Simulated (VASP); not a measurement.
Wanted: the native input for a VASP 6.6.1 run.

```yaml
Task: relaxation of cell and atoms
Functional: PBEsol
Potentials_or_basis: VASP PAW PBE potentials, release 64 (Ga_d)
Cutoff: 500 eV
k_mesh: 10 × 10 × 6
Occupations: fermi-dirac, width 0.1 eV
Spin: no spin polarisation
Target_pressure: 40 GPa
Dipole_correction: no
Further_INCAR_settings: ALGO = Normal; EDIFF = 1e-07; IBRION = 2; EDIFFG = -0.01; NSW = 60; ISIF = 3
```

The structure of Ga lies in POSCAR:

```
Ga
1.0
    2.7700000000      0.0000000000      0.0000000000
   -1.3850000000      2.3988903685      0.0000000000
    0.0000000000      0.0000000000      4.5234100000
Ga
2
Direct
    0.3333333333      0.6666666667      0.2500000000
    0.6666666667      0.3333333333      0.7500000000
```

This isn't the form of Ga at room conditions, which is orthorhombic.

One way to write it, as run:

INCAR

```
SYSTEM = Ga
  ALGO = Normal
  EDIFF = 1E-7
  EDIFFG = -0.01
  ENCUT = 500
  GGA = PS
  GGA_COMPAT = .False.
  IBRION = 2
  ISIF = 3
  ISMEAR = -1
  LASPH = .True.
  LCHARG = .False.
  LREAL = .False.
  LWAVE = .False.
  NELM = 120
  NELMIN = 4
  NSW = 60
  PREC = Accurate
  PSTRESS = 400.0
  SIGMA = 0.1
```

KPOINTS

```
k-points
0
Gamma
  10 10 6
  0 0 0
```

Potentials or basis: VASP PAW PBE potentials, release 64 (Ga_d).

Run with:

```bash
$ cat potpaw_PBE.64/Ga_d/POTCAR > POTCAR
$ mpirun -np 1 vasp_std > vasp.out
```

Results of the run:

| Item | Value |
| --- | --- |
| Relaxed volume | 13.02 Å³/atom |
| Relaxed cell | a = 2.621 Å, b = 2.621 Å, c = 4.377 Å, α = 90.00°, β = 90.00°, γ = 120.00° |
| Space group after relaxing (to 0.1 Å) | P6_3/mmc (No. 194) |
| Energy change on relaxing (the run minimises the enthalpy) | +326.0 meV/atom |
| Ionic steps | 10 |
| Pressure after relaxing | 40.1 GPa |
| Band gap on the k mesh | zero (bands 13 and 14 overlap by 8.97 eV) |

Caveat: the cell is relaxed towards a set pressure, so the run minimises the enthalpy, not the energy; the PAW data sets were made with another functional, which shifts forces and pressure a little.

Run time: 2.7 min on 1 thread of Intel(R) Xeon(R) Processor (Emerald Rapids), on a shared host, peak memory 0.16 GiB.
